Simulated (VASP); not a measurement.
A run of VASP 6.6.1 is set up as follows.

The input INCAR:

```
SYSTEM = CaF2
PREC = Accurate ; ENCUT = 520
EDIFF = 1E-6 ; ISMEAR = 0
SIGMA = 0.02 ; LREAL = .FALSE.
LASPH = .TRUE. ; NELM = 120
ALGO = Normal ; ISIF = 2
LWAVE = .FALSE. ; LCHARG = .FALSE.
LDIPOL = .TRUE. ; IDIPOL = 3
DIPOL = 0.5 0.5 0.500 ; GGA = PE
IVDW = 12 ; NBANDS = 19
GGA_COMPAT = .FALSE. ; NELMDL = -8
```

Contents of KPOINTS:

```
Automatic mesh
0
G
  6 6 1
  0 0 0
```

File POSCAR:

```
CaF2
1.0
    3.8435930534      0.0000000000      0.0000000000
   -1.9217965267      3.3286492261      0.0000000000
    0.0000000000      0.0000000000     32.0000000000
Ca F
1 2
Direct
    0.0000000000      0.0000000000      0.5000000000
    0.3333333333      0.6666666667      0.5264090122
    0.6666666667      0.3333333333      0.4735909878
```

Potentials or basis: VASP PAW PBE potentials, release 64 (Ca_sv, F).

Launch:

```console
$ cat potpaw_PBE.64/Ca_sv/POTCAR potpaw_PBE.64/F/POTCAR > POTCAR
$ mpirun -np 1 vasp_std > vasp.out
```

Q: Predict the dispersion energy per atom.

A: -0.064 eV.

Q: Predict the band gap on the k mesh.

A: 6.35 eV (least direct gap 6.50 eV).

Q: What does it give for the largest force?

A: 0.017 eV/Å.

Forces on the atoms (eV/Å):
```
Ca   0.000  0.000  0.000
F    0.000  0.000  0.017
F    0.000  0.000 -0.017
```

Caveat: the cell differs from its parent crystal (biaxial strain +0.070, then relaxed in part).

The PBE+D3(BJ) single point behind this (3 atoms in its input) took 83 s on one MPI rank of Intel Xeon 8481C. The host was shared with other jobs, which can slow a run.
